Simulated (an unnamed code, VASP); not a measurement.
**Two plane-wave programs on TiAl**

The input POSCAR:

```
TiAl
1.0
    2.8672622327      0.0000000000      0.0000000000
   -1.4336311163      2.4582907135      0.0000000000
    0.0000000000      0.0000000000      4.6780830000
Ti Al
1 1
Direct
    0.0000000000      0.0000000000      0.0000000000
    0.3333333333      0.6666666667      0.5000000000
```

Contents of INCAR.step1:

```
SYSTEM = TiAl
PREC = Accurate
ENCUT = 520
ISMEAR = 0
SIGMA = 0.15
LREAL = .FALSE.
LASPH = .TRUE.
NELM = 100
NBANDS = 14
GGA = PE
ALGO = Normal
EDIFF = 1E-4
LWAVE = .TRUE.
LCHARG = .FALSE.
```

Contents of INCAR.step2:

```
SYSTEM = TiAl
PREC = Accurate
ENCUT = 520
EDIFF = 1E-7
ISMEAR = 0
SIGMA = 0.15
LREAL = .FALSE.
LASPH = .TRUE.
NELM = 100
ALGO = Normal
ISIF = 2
LWAVE = .FALSE.
LCHARG = .FALSE.
METAGGA = R2SCAN
LMIXTAU = .TRUE.
NBANDS = 14
ISTART = 1
```

The input KPOINTS:

```
regular mesh
0
G
  18 18 10
  0 0 0
```

Input for the unnamed code:

```yaml
crystal:
  lattice:
    - [2.8672622327, 0.0, 0.0]
    - [-1.4336311163, 2.4582907135, 0.0]
    - [0.0, 0.0, 4.678083]
  atoms:
    - { symbol: Ti, position: [0.0, 0.0, 0.0] }
    - { symbol: Al, position: [0.3333333333, 0.6666666667, 0.5] }
basis:
  ecutwfc: 500
kpoints:
  mp_grid: { grid: [18, 18, 10] }
hamiltonian:
  xc: r2scan
scf:
  occupations: { method: gaussian, width: 0.15 }
output:
  forces: true
  stress: true
  eigenvalues: true
  write_density: true
  write_potential: true
  elf: true
  volumetric_format: npy
```

Change from the starting cell: strain -0.0100 x Voigt [0, 1, 0, 0, 0, 0], atoms carried along.

Alike in both runs: task single point; functional r2SCAN; k mesh 18 × 18 × 10; occupations gaussian, width 0.15 eV; no spin polarisation.

|  | VASP | unnamed code |
| --- | --- | --- |
| version | VASP 6.6.1 | unnamed code |
| potentials or method | VASP PAW PBE potentials, release 64 (Ti_sv, Al) | scalar-relativistic, plane waves, PAW |
| plane-wave cutoff (eV) | 520 | 500 |
| valence electrons in the cell | 15 | 15 |

|  | VASP | unnamed code | unnamed code less VASP |
| --- | --- | --- | --- |
| gap on the k mesh at the Fermi level (eV) | none | none | - |
| pressure (GPa) | 0.1 | 0.0 | -0.09 |
| traceless stress, the component that is largest in VASP (GPa) | -1.62 | -1.63 | -0.008 |
| rms of the force components (eV/Å) | 0.021 | 0.021 | 0.0000 |

VASP's potentials were made for PBE, not for r2SCAN. Atom by atom the forces differ by 0.000 eV/Å (rms over components). A gap of «none» marks a metal or a gap that the smearing closes.

Time and hardware:

- unnamed code: 106 s of wall time on 1 thread of an Intel Xeon at 2.5 GHz (Skylake/Cascade Lake), started by `dft run input.yaml --threads 1 --pin off --max-ram 2560MiB --backend cpu --events-out ev --progress --plain --runs-dir out`.

Each time is that of a single run on a shared host, so it is rough. A time includes anything else that the run computed. The unnamed code was a development build. These times show the scale of the cost.
